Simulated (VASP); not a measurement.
Crystal: LiAl3O.

```
Li Al O
1.0
     3.89015    0.00000    0.00000
     0.00000    3.89015    0.00000
     0.00000    0.00000    3.89015
Li Al O
1 3 1
Direct
  0.00000 0.00000 0.00000
  0.00000 0.50000 0.50000
  0.50000 0.00000 0.50000
  0.50000 0.50000 0.00000
  0.50000 0.50000 0.50000
```

The cell was generated, and may not be a known phase.

| Property | Result |
| --- | --- |
| Program | VASP 6.6.1 |
| Task | relaxation of cell and atoms |
| Functional | PBE |
| Potentials or basis | VASP PAW PBE potentials, release 64 (Li_sv, Al, O) |
| Cutoff | 750 eV |
| k mesh | 4 × 4 × 4 |
| Occupations | gaussian, width 0.2 eV |
| Spin | no spin polarisation |

At the start: pressure 26.7 GPa; volume 11.77 Å³/atom.

**Question.** Where does the relaxation end?

**Answer.** Over 3 steps the energy falls by 259.9 meV/atom and the volume is 15.84 Å³/atom (+34.5 %); space group Pm-3m (No. 221, to 0.1 Å) before and after.

Step by step:
```
step  energy change (eV)  largest force (eV/Å)  pressure (GPa)  volume (Å³)
   1              0.0000                0.0000           26.75        58.87
   2             -1.2958                0.0000            1.05        77.26
   3             -1.2996                0.0000           -0.41        79.19
```

Final structure:
```cif
data_structure
_symmetry_space_group_name_H-M 'P 1'
_symmetry_Int_Tables_number 1
_cell_length_a 4.2942
_cell_length_b 4.2942
_cell_length_c 4.2942
_cell_angle_alpha 90.000
_cell_angle_beta 90.000
_cell_angle_gamma 90.000
_cell_volume 79.19
loop_
_atom_site_label
_atom_site_type_symbol
_atom_site_fract_x
_atom_site_fract_y
_atom_site_fract_z
_atom_site_occupancy
Li1 Li 0.00000 0.00000 0.00000 1
Al1 Al 0.00000 0.50000 0.50000 1
Al2 Al 0.50000 0.00000 0.50000 1
Al3 Al 0.50000 0.50000 0.00000 1
O1 O 0.50000 0.50000 0.50000 1
```

Caveat: the k points lie up to 0.37 Å⁻¹ apart in the final cell, too coarse for converged energies and pressures of a metal; the volume moved by over 15 % at a fixed basis, so the end points are rough.

Timing: the PBE cell relaxation behind this (5 atoms in its input) needed 42 s on one MPI rank of Intel Xeon 8481C. Launch command: `mpirun -np 1 vasp_std > vasp.out`. The host was shared with other jobs, which can slow a run.
